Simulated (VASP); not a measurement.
# TiO2: single point with PBE+D3(BJ)

System: TiO2, a slab with vacuum.

```
Ti O
1.0
     2.75500    0.00000    0.00000
    -1.37750    2.38590    0.00000
     0.00000    0.00000   32.00000
Ti O
1 2
Direct
  0.00000 0.00000 0.50000
  0.33333 0.66667 0.53431
  0.33333 0.66667 0.46569
```

```
Program             : VASP 6.6.1
Task                : single point
Functional          : PBE
Dispersion          : D3(BJ)
Potentials or basis : VASP PAW PBE potentials, release 64 (Ti_sv, O)
Cutoff              : 520 eV
k mesh              : 12 × 12 × 1
Occupations         : gaussian, width 0.02 eV
Spin                : no spin polarisation
```

* Largest force: 1.741 eV/Å
* Band gap on the k mesh: 1.35 eV (least direct gap 1.53 eV)
* Dispersion energy per atom: -0.157 eV

Forces in eV/Å, atoms in the order of the input:
```
Ti   0.000  0.000  0.000
O    0.000  0.000  1.741
O    0.000  0.000 -1.741
```

Levels at points of the mesh, in eV from the valence-band top:
```tsv
k point	band 8	band 9	band 10	band 11	band 12	band 13	band 14	band 15	band 16	band 17
(0.00, 0.00, 0.00)	-3.10	-3.10	-1.62	-1.62	-0.37	3.54	4.89	4.89	4.90	4.90
(0.50, 0.00, 0.00)	-3.64	-3.29	-3.08	-1.49	-0.24	1.93	4.64	4.64	5.89	6.69
```

Run time: 90 s on 1 thread of Intel Xeon 8481C (shared host), peak memory 0.32 GiB.
